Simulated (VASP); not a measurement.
**ZnS: electric field gradients with PBE**

The system is ZnS.

```
Zn S
1.0
     3.84523    0.00000    0.00000
    -1.92261    3.33006    0.00000
     0.00000    0.00000    6.30565
Zn S
2 2
Direct
  0.33333 0.66667 0.00523
  0.66667 0.33333 0.50523
  0.33333 0.66667 0.37977
  0.66667 0.33333 0.87977
```

```
Program                : VASP 6.6.1
Task                   : electric field gradients
Functional             : PBE
Potentials or basis    : VASP PAW PBE potentials, release 64 (Zn, S)
Cutoff                 : 400 eV
k mesh                 : 9 × 9 × 6
Occupations            : gaussian, width 0.01 eV
Spin                   : no spin polarisation
Dipole correction      : no
Further INCAR settings : ALGO = Normal; EDIFF = 1e-08; NBANDS = 26
```

| Property | Result |
| --- | --- |
| Pressure | -0.1 GPa |
| Band gap on the k mesh | 2.08 eV |
| Largest electric field gradient by atom | Zn +0.7; S +2.6 V/Å² |

Levels at points of the mesh, in eV from the valence-band top:
```
           k point  band 16  band 17  band 18  band 19  band 20  band 21
(0.00, 0.00, 0.00)    -0.07     0.00     0.00     2.08     3.05     6.33
(0.00, 0.00, 0.50)    -0.45    -0.45    -0.45     3.48     3.48     6.76
```

Electric field gradients, principal values (V/Å²):
```
atom   least  middle  greatest (by size)
1 Zn  -0.322  -0.333               0.655
2 Zn  -0.322  -0.333               0.655
 3 S  -1.302  -1.303               2.604
 4 S  -1.302  -1.303               2.604
```

It took 46 s on 1 thread of Intel(R) Xeon(R) Platinum 8488C (Sapphire Rapids) (shared host), peak memory 0.2 GiB.

Caveat: without QUAD_EFG the Cq values of the log hold for a quadrupole moment of 1 mb, not for the nuclei.
